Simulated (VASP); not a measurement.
# Rb2GaF6 (P-3m1) in VASP: a series of runs

The runs below take Rb2GaF6 through single point, with r2SCAN.

All numbers are computed with VASP 6.6.1; they aren't measurements. Logs are shortened: lines on timing, memory, paths and dates and some standing lists are left out, and cuts for length are marked.

**1. The cell of the first run**

The structure is trigonal, space group P-3m1 (No. 164). Conventional cell: a = 6.274 Å, b = 6.274 Å, c = 4.929 Å, α = 90.00°, β = 90.00°, γ = 120.00°. Ga (site symmetry -3m) has 6 F at 1.78 Å within 2.4 Å. F (site symmetry m) has 1 Ga at 1.78 Å and 4 F at 2.46 to 2.56 Å within 2.6 Å. Rb (site symmetry 3m) has 12 F at 3.20 to 3.30 Å and 3 Ga at 3.93 Å and 3 Rb at 4.08 Å within 4.2 Å.

**2. Single point, r2SCAN**

File POSCAR:

```
Rb2GaF6
1.0
    3.1371530000      5.4337040000      0.0000000000
   -3.1371530000      5.4337040000      0.0000000000
    0.0000000000      0.0000000000      4.9293190000
Ga F Rb
1 6 2
Direct
    0.0000000000      0.0000000000      0.0000000000
    0.1360000000      0.7280000000      0.2000000000
    0.1360000000      0.1360000000      0.2000000000
    0.7280000000      0.1360000000      0.2000000000
    0.8640000000      0.2720000000      0.8000000000
    0.2720000000      0.8640000000      0.8000000000
    0.8640000000      0.8640000000      0.8000000000
    0.3333300000      0.3333400000      0.6900000000
    0.6666700000      0.6666600000      0.3100000000
```

File INCAR.step1:

```
PREC = Accurate
ENCUT = 520
ISMEAR = -1
SIGMA = 0.1
LREAL = False
LASPH = True
NELM = 80
NBANDS = 46
GGA = PE
ALGO = Normal
EDIFF = 1E-4
LWAVE = True
LCHARG = False
```

File INCAR.step2:

```
PREC = Accurate
ENCUT = 520
EDIFF = 1E-6
ISMEAR = -1
SIGMA = 0.1
LREAL = False
LASPH = True
NELM = 80
ALGO = Normal
ISIF = 2
LWAVE = False
LCHARG = False
METAGGA = R2SCAN
LMIXTAU = True
NBANDS = 46
ISTART = 1
```

File KPOINTS:

```
Automatic mesh
0
Gamma
  4 4 4
```

Potentials or basis: VASP PAW PBE potentials, release 64 (Ga_d, F, Rb_sv).

Run with:

```sh
$ cat potpaw_PBE.64/Ga_d/POTCAR potpaw_PBE.64/F/POTCAR potpaw_PBE.64/Rb_sv/POTCAR > POTCAR
$ cp INCAR.step1 INCAR
$ mpirun -np 1 vasp_std > vasp.out
$ cp INCAR.step2 INCAR
$ mpirun -np 1 vasp_std > vasp.out
```

OUTCAR:

```text
PREC = Accurate
   ENCUT = 520
   EDIFF = 1E-6
   ISMEAR = -1
   LREAL = False
   LASPH = True
   NELM = 80
   ISIF = 2
   METAGGA = R2SCAN
   ISTART = 1

 ion  position               nearest neighbor table
   1  0.000  0.000  0.000-   3 1.78   7 1.78   4 1.78   5 1.78   6 1.78   2 1.78   9 3.93   8 3.93
                             9 3.93   8 3.93   9 3.93   8 3.93
   2  0.136  0.728  0.200-   1 1.78   9 3.20   9 3.20   8 3.23   8 3.30
   3  0.136  0.136  0.200-   1 1.78   9 3.20   9 3.20   8 3.23   8 3.30
   4  0.728  0.136  0.200-   1 1.78   9 3.20   9 3.20   8 3.23   8 3.30
   5  0.864  0.272  0.800-   1 1.78   8 3.20   8 3.20   9 3.23   9 3.30
   6  0.272  0.864  0.800-   1 1.78   8 3.20   8 3.20   9 3.23   9 3.30
   7  0.864  0.864  0.800-   1 1.78   8 3.20   8 3.20   9 3.23   9 3.30
   8  0.333  0.333  0.690-   6 3.20   7 3.20   5 3.20   5 3.20   6 3.20   7 3.20   2 3.23   3 3.23
                             4 3.23   2 3.30   3 3.30   4 3.30   1 3.93   1 3.93   1 3.93   9 4.08
   9  0.667  0.667  0.310-   4 3.20   3 3.20   2 3.20   2 3.20   4 3.20   3 3.20   5 3.23   7 3.23
                             6 3.23   5 3.30   7 3.30   6 3.30   1 3.93   1 3.93   1 3.93   8 4.08

  LATTYP: Found a hexagonal cell.
 ALAT       =     6.2743022006
 C/A-ratio  =     0.7856362098

  Lattice vectors:

 A1 = (   3.1371530000,  -5.4337040000,   0.0000000000)
 A2 = (   3.1371530000,   5.4337040000,   0.0000000000)
 A3 = (   0.0000000000,   0.0000000000,   4.9293190000)

Analysis of symmetry for initial positions (statically):
=====================================================================
 Subroutine PRICEL returns:
 Original cell was already a primitive cell.

 Routine SETGRP: Setting up the symmetry group for a
 hexagonal supercell.

 Subroutine GETGRP returns: Found  4 space group operations
 (whereof  4 operations were pure point group operations)
 out of a pool of 24 trial point group operations.

The static configuration has the point symmetry C_2h.

Analysis of symmetry for dynamics (positions and initial velocities):
=====================================================================
 Subroutine PRICEL returns:
 Original cell was already a primitive cell.

 Routine SETGRP: Setting up the symmetry group for a
 hexagonal supercell.

 Subroutine GETGRP returns: Found  4 space group operations
 (whereof  4 operations were pure point group operations)
 out of a pool of 24 trial point group operations.

The dynamic configuration has the point symmetry C_2h.

 Subroutine INISYM returns: Found  4 space group operations
 (whereof  4 operations are pure point group operations),
 and found     1 'primitive' translations

----------------------------------------------------------------------------------------

                                     Primitive cell

  volume of cell :     168.0539

  direct lattice vectors                    reciprocal lattice vectors
     3.137153000  5.433704000  0.000000000     0.159380177  0.092018262  0.000000000
    -3.137153000  5.433704000  0.000000000    -0.159380177  0.092018262  0.000000000
     0.000000000  0.000000000  4.929319000     0.000000000  0.000000000  0.202867780

  length of vectors
     6.274302201  6.274302201  4.929319000     0.184036413  0.184036413  0.202867780

  position of ions in fractional coordinates (direct lattice)
     0.000000000  0.000000000  0.000000000
     0.136000000  0.728000000  0.200000000
     0.136000000  0.136000000  0.200000000
     0.728000000  0.136000000  0.200000000
     0.864000000  0.272000000  0.800000000
     0.272000000  0.864000000  0.800000000
     0.864000000  0.864000000  0.800000000
     0.333330000  0.333340000  0.690000000
     0.666670000  0.666660000  0.310000000

  ion indices of the primitive-cell ions
   primitive index   ion index
                 1           1
                 2           2
                 3           3
                 4           4
                 5           5
                 6           6
                 7           7
                 8           8
                 9           9

----------------------------------------------------------------------------------------

 KPOINTS: Automatic mesh

Automatic generation of k-mesh.
 Grid dimensions read from file:
 generate k-points for:    4    4    4

 Generating k-lattice:

  Cartesian coordinates                     Fractional coordinates (reciprocal lattice)
     0.039845044  0.023004566  0.000000000     0.250000000  0.000000000  0.000000000
    -0.039845044  0.023004566  0.000000000     0.000000000  0.250000000  0.000000000
     0.000000000  0.000000000  0.050716945     0.000000000  0.000000000  0.250000000

  Length of vectors
     0.046009103  0.046009103  0.050716945

  Shift w.r.t. Gamma in fractional coordinates (k-lattice)
     0.000000000  0.000000000  0.000000000

 Subroutine IBZKPT returns following result:
 ===========================================

 Found     24 irreducible k-points:

 Following reciprocal coordinates:
            Coordinates               Weight
  0.000000  0.000000  0.000000      1.000000
  0.250000  0.000000  0.000000      4.000000
  0.000000  0.250000  0.000000      2.000000
  0.500000  0.000000  0.000000      2.000000
  0.000000  0.500000  0.000000      1.000000
  0.500000  0.250000  0.000000      2.000000
[... 16 lines left out ...]
  0.500000  0.250000  0.500000      2.000000
  0.250000  0.500000  0.500000      4.000000
   k-points           NKPTS =     24   k-points in BZ     NKDIM =     24   number of bands    NBANDS=     46
   number of dos      NEDOS =    301   number of ions     NIONS =      9
   total plane-waves  NPLWV =  92160
   dimension x,y,z NGX =    48 NGY =   48 NGZ =   40
   dimension x,y,z NGXF=    96 NGYF=   96 NGZF=   80
   ions per type =               1   6   2
   NGX,Y,Z   is equivalent  to a cutoff of  12.72, 12.72, 13.49 a.u.
   NGXF,Y,Z  is equivalent  to a cutoff of  25.44, 25.44, 26.98 a.u.
 SYSTEM =  unknown system
   PREC   = accura    normal or accurate (medium, high low for compatibility)
   ISTART =      1    job   : 0-new  1-cont  2-samecut
   ICHARG =      0    charge: 1-file 2-atom 10-const
   ISPIN  =      1    spin polarized calculation?
   LNONCOLLINEAR =      F non collinear calculations
   LSORBIT =      F    spin-orbit coupling
   LASPH  =      T    aspherical Exc in radial PAW
   ENCUT  =  520.0 eV  38.22 Ry    6.18 a.u.  11.67 11.67  9.17*2*pi/ulx,y,z
   NELM   =     80;   NELMIN=  2; NELMDL=  0     # of ELM steps
   EDIFF  = 0.1E-05   stopping-criterion for ELM
   LREAL  =      F    real-space projection
   EDIFFG = 0.1E-04   stopping-criterion for IOM
   NSW    =      0    number of steps for IOM
   IBRION =     -1    ionic relax: 0-MD 1-quasi-New 2-CG
   NFREE  =      0    steps in history (QN), initial steepest desc. (CG)
   ISIF   =      2    stress and relaxation
   ISYM   =      2    0-nonsym 1-usesym 2-fastsym
   POTIM  = 0.5000    time-step for ionic-motion
   TEBEG  =    0.0;   TEEND  =   0.0 temperature during run
   PSTRESS=    0.0 pullay stress
   NELECT =      73.0000    total number of electrons
   NUPDOWN=      -1.0000    fix difference up-down
   EMIN   =  10.00;   EMAX   =-10.00  energy-range for DOS
   EFERMI =   0.00;   METHOD = LEGACY
   ISMEAR =    -1;   SIGMA  =   0.10  broadening in eV -4-tet -1-fermi 0-gaus
   EFERMI_NEDOS =   21; number of points for ismear=-14 and -15
   IALGO  =     38    algorithm
   IMIX   =      4    mixing-type and parameters
     AMIX     =   0.40;   BMIX     =  1.00
     AMIX_MAG =   1.60;   BMIX_MAG =  1.00
  volume/ion in A,a.u.               =      18.67       126.01
  Fermi-wavevector in a.u.,A,eV,Ry     =   1.239842  2.342961 20.914978  1.537208
  Thomas-Fermi vector in A             =   2.374308
   LORBIT       =      0    0 simple, 1 ext, 2 COOP (PROOUT), +10 PAW based schemes
   METAGGA = R2SCAN    functional components
   LHFCALC =     F    Hartree Fock is set to
   AEXX    =    0.0000 exact exchange contribution
   IVDW    =     0    specifies the selected vdW correction
   LEPSILON=     F    determine dielectric tensor
   LRPA    =     F    only Hartree local field effects (RPA)
 non-spin polarized calculation
  energy-cutoff  :      520.00
  volume of cell :      168.05
 maximum number of plane-waves:      4554
 NGX is ok and might be reduce to    48

 number of electron      72.9999956 magnetization

 Free energy of the ion-electron system (eV)
  ---------------------------------------------------
  ext. energy  EPLUGINS =         0.00000000
  ---------------------------------------------------
  free energy    TOTEN  =       -80.29429916 eV

  energy without entropy =      -79.99036464  energy(sigma->0) =      -80.14233190

 E-fermi :  -3.4956     XC(G=0):  -8.6513

 val. band max:       -3.6374676918   @ k =   0.0000   0.0000   0.2500
 cond. band min:       3.6731792429   @ k =   0.0000   0.0000   0.0000
 fundamental gap:      7.3106469347
 Fermi energy:        -3.4955742332

 k-point     1 :       0.0000    0.0000    0.0000
  band No.  band energies     occupation
      1     -27.2741      2.00000
      2     -27.2210      2.00000
      3     -25.5803      2.00000
      4     -24.8123      2.00000
      5     -24.8123      2.00000
      6     -24.6504      2.00000
[... 38 lines left out ...]
     45       8.0778      0.00000
     46       8.0779      0.00000

 k-point     2 :       0.2500    0.0000    0.0000
  band No.  band energies     occupation
      1     -27.2647      2.00000
      2     -27.2260      2.00000
      3     -25.5871      2.00000
      4     -24.8132      2.00000
      5     -24.8132      2.00000
      6     -24.6481      2.00000
[... 1070 lines left out ...]
 k-point    24 :       0.2500    0.5000    0.5000
  band No.  band energies     occupation
      1     -27.2432      2.00000
      2     -27.2342      2.00000
      3     -25.5562      2.00000
      4     -24.8003      2.00000
      5     -24.7958      2.00000
      6     -24.6898      2.00000
[... 38 lines left out ...]
     45       9.0103      0.00000
     46       9.3993      0.00000

------------------------ aborting loop because EDIFF is reached ----------------------------------------

  FORCE on cell =-STRESS in cart. coord.  units (eV):
  Direction    XX          YY          ZZ          XY          YZ          ZX
  --------------------------------------------------------------------------------------
  -------------------------------------------------------------------------------------
  Total        6.9538502      6.9538214      7.5874353     -0.0000153     -0.0000728      0.0001262
  in kB       66.2959990     66.2957239     72.3364164     -0.0001455     -0.0006943      0.0012030
  external PRESSURE =      68.3093798 kB  Pullay stress =       0.0000000 kB

 VOLUME and BASIS-vectors are now :
 -----------------------------------------------------------------------------
  energy-cutoff  :      520.00
  volume of cell :      168.05
      direct lattice vectors                 reciprocal lattice vectors
     3.137153000  5.433704000  0.000000000     0.159380177  0.092018262  0.000000000
    -3.137153000  5.433704000  0.000000000    -0.159380177  0.092018262  0.000000000
     0.000000000  0.000000000  4.929319000     0.000000000  0.000000000  0.202867780

 POSITION                                       TOTAL-FORCE (eV/Angst)
 -----------------------------------------------------------------------------------
      0.00000      0.00000      0.00000         0.000000      0.000000      0.000000
     -1.85719      4.69472      0.98586         2.243979     -1.295561      1.757468
      0.00000      1.47797      0.98586         0.000011      2.591082      1.757413
      1.85719      4.69472      0.98586        -2.243939     -1.295551      1.757413
      1.85719      6.17269      3.94346        -2.243979      1.295561     -1.757468
     -1.85719      6.17269      3.94346         2.243939      1.295551     -1.757413
      0.00000      9.38944      3.94346        -0.000011     -2.591082     -1.757413
     -0.00003      3.62249      3.40123         0.000035     -0.000020      0.113530
      0.00003      7.24492      1.52809        -0.000035      0.000020     -0.113530
 -----------------------------------------------------------------------------------
    total drift:                               -0.000000      0.000000      0.000000

  FREE ENERGIE OF THE ION-ELECTRON SYSTEM (eV)
  ---------------------------------------------------
  free  energy   TOTEN  =       -80.2942991601 eV

  energy  without entropy=      -79.9903646409  energy(sigma->0) =      -80.14233190
```

It took 20 min on 1 thread of Intel Xeon 8259CL, shared host; peak memory 0.43 GiB.

Results:

```
Free energy            : -80.2943 eV
Pressure               : 6.8 GPa
Largest force          : 3.131 eV/Å
Band gap on the k mesh : zero (an odd number of electrons rules out a gap without spin polarisation)
```

Forces in eV/Å, atoms in the order of the input:
```
Ga   0.000  0.000  0.000
F    2.244 -1.296  1.757
F    0.000  2.591  1.757
F   -2.244 -1.296  1.757
F   -2.244  1.296 -1.757
F    2.244  1.296 -1.757
F    0.000 -2.591 -1.757
Rb   0.000  0.000  0.114
Rb   0.000  0.000 -0.114
```

Stress tensor (GPa, compression positive):
```
6.63 0.00 0.00
0.00 6.63 0.00
0.00 0.00 7.23
```

Levels at points of the mesh, in eV from the Fermi level:
```tsv
k point	band 35	band 36	band 37	band 38	band 39	band 40
(0.00, 0.00, 0.00)	-0.17	-0.15	-0.15	7.17	9.87	10.74
(0.50, 0.00, 0.00)	-0.19	-0.17	-0.16	8.70	9.22	10.29
(0.00, 0.50, 0.00)	-0.19	-0.17	-0.16	8.70	9.22	10.29
(0.00, 0.00, 0.50)	-0.23	-0.15	-0.15	9.27	9.44	10.29
(0.50, 0.00, 0.50)	-0.27	-0.19	-0.15	9.74	10.09	10.53
(0.00, 0.50, 0.50)	-0.27	-0.19	-0.15	9.74	10.09	10.53
```

Caveat: the cell stands under pressure; the PAW data sets were made with another functional, which shifts forces and pressure a little; an odd number of electrons without spin polarisation forces a metal; a magnetic or distorted state may lie lower.

**3. Single point, r2SCAN**

POSCAR is that of step 2.

File INCAR.step1:

```
SYSTEM = Rb2GaF6
PREC     = Accurate       ! precision mode
ENCUT    = 520            ! plane-wave cutoff, eV
ISMEAR   = -1             ! smearing method
SIGMA    = 0.1            ! smearing width, eV
LREAL    = .FALSE.        ! projectors in reciprocal space
LASPH    = .TRUE.         ! aspherical terms in the spheres
NELM     = 60             ! most SCF steps
NBANDS   = 46             ! bands
GGA      = PE             ! functional
ALGO     = Normal         ! electronic algorithm
EDIFF    = 1E-4           ! SCF threshold, eV
LWAVE    = .TRUE.         ! write WAVECAR
LCHARG   = .FALSE.        ! write CHGCAR
```

File INCAR.step2:

```
SYSTEM = Rb2GaF6
PREC     = Accurate       ! precision mode
ENCUT    = 520            ! plane-wave cutoff, eV
EDIFF    = 1E-7           ! SCF threshold, eV
ISMEAR   = -1             ! smearing method
SIGMA    = 0.1            ! smearing width, eV
LREAL    = .FALSE.        ! projectors in reciprocal space
LASPH    = .TRUE.         ! aspherical terms in the spheres
NELM     = 60             ! most SCF steps
ALGO     = Normal         ! electronic algorithm
ISIF     = 2              ! what is computed and relaxed
LWAVE    = .FALSE.        ! write WAVECAR
LCHARG   = .FALSE.        ! write CHGCAR
METAGGA  = R2SCAN         ! meta-GGA
LMIXTAU  = .TRUE.       
NBANDS   = 46             ! bands
ISTART   = 1
```

File KPOINTS:

```
Automatic mesh
0
G
  4 4 4
  0 0 0
```

Potentials or basis: VASP PAW PBE potentials, release 64 (Ga_d, F, Rb_sv).

Run with:

```sh
$ cat potpaw_PBE.64/Ga_d/POTCAR potpaw_PBE.64/F/POTCAR potpaw_PBE.64/Rb_sv/POTCAR > POTCAR
$ cp INCAR.step1 INCAR
$ mpirun -np 1 vasp_std > vasp.out
$ cp INCAR.step2 INCAR
$ mpirun -np 1 vasp_std > vasp.out
```

Run time: 19 min. Hardware: 1 thread of Intel Xeon 8259CL, shared host; peak memory 0.43 GiB.

It converged, with:

```yaml
Free_energy: -80.2943 eV
Pressure: 6.8 GPa
Largest_force: 3.131 eV/Å
Band_gap_on_the_k_mesh: zero (an odd number of electrons rules out a gap without spin polarisation)
```

Forces on the atoms (eV/Å):
```
Ga   0.000  0.000  0.000
F    2.244 -1.296  1.757
F    0.000  2.591  1.757
F   -2.244 -1.296  1.757
F   -2.244  1.296 -1.757
F    2.244  1.296 -1.757
F    0.000 -2.591 -1.757
Rb   0.000  0.000  0.114
Rb   0.000  0.000 -0.114
```

Stress tensor (GPa, compression positive):
```
6.63 0.00 0.00
0.00 6.63 0.00
0.00 0.00 7.23
```

Levels at points of the mesh, in eV from the Fermi level:
```csv
k point,band 34,band 35,band 36,band 37,band 38,band 39,band 40,band 41
"(0.00, 0.00, 0.00)",-0.27,-0.17,-0.15,-0.15,7.17,9.87,10.74,10.74
"(0.50, 0.00, 0.00)",-0.31,-0.19,-0.17,-0.16,8.70,9.22,10.29,10.90
"(0.00, 0.50, 0.00)",-0.31,-0.19,-0.17,-0.16,8.70,9.22,10.29,10.90
"(0.00, 0.00, 0.50)",-0.33,-0.23,-0.15,-0.15,9.27,9.44,10.29,10.29
"(0.50, 0.00, 0.50)",-0.34,-0.27,-0.19,-0.15,9.74,10.09,10.53,10.61
"(0.00, 0.50, 0.50)",-0.34,-0.27,-0.19,-0.15,9.74,10.09,10.53,10.61
```

Caveat: the cell stands under pressure; the PAW data sets were made with another functional, which shifts forces and pressure a little; an odd number of electrons without spin polarisation forces a metal; a magnetic or distorted state may lie lower.

The gap in the log of VASP goes by the Fermi energy; the results here count the filled bands.